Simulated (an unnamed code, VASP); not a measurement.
# Two plane-wave programs on Na2IBr

```
CELL_PARAMETERS angstrom
2.23931 1.29287 7.30414
-2.23931 1.29287 7.30414
0.00000 -2.58573 7.30414
ATOMIC_POSITIONS crystal
Br 0.00000 0.00000 0.00000
I 0.50000 0.50000 0.50000
Na 0.25626 0.25626 0.25626
Na 0.74374 0.74374 0.74374
```

Alike in both runs: task single point; functional r2SCAN; k mesh 6 × 6 × 6; no spin polarisation.

```csv
,VASP,unnamed code
version,VASP 6.6.1,unnamed code
potentials or method,"VASP PAW PBE potentials, release 64 (Br, I, Na_pv)","plane waves, PAW"
plane-wave cutoff (eV),520,500
occupations,"gaussian, width 0.01 eV",fixed
valence electrons in the cell,28,42
```

```tsv
	VASP	unnamed code	unnamed code less VASP
gap on the k mesh at the Fermi level (eV)	3.93	3.92	-0.011
pressure (GPa)	-1.0	-1.0	+0.07
rms of the force components (eV/Å)	0.010	0.008	-0.0022
```

VASP's potentials were made for PBE, not for r2SCAN. Atom by atom the forces differ by 0.002 eV/Å (rms over components). VASP's potentials hold 28 valence electrons a cell and the unnamed code's 42, so a difference there can come from the potentials and not from the codes.

Spin-orbit coupling is off throughout.

Run times:

- unnamed code: 5.7 s of wall time on 2 threads of an Arm Neoverse V2, started by `dft run input.yaml --threads 2 --pin off --max-ram 2764MiB --backend cpu --events-out ev --progress --plain --runs-dir out`.

Each run was timed once on a host shared with other jobs, which can slow it. A run may also have computed things that aren't shown. The unnamed code was a development build.
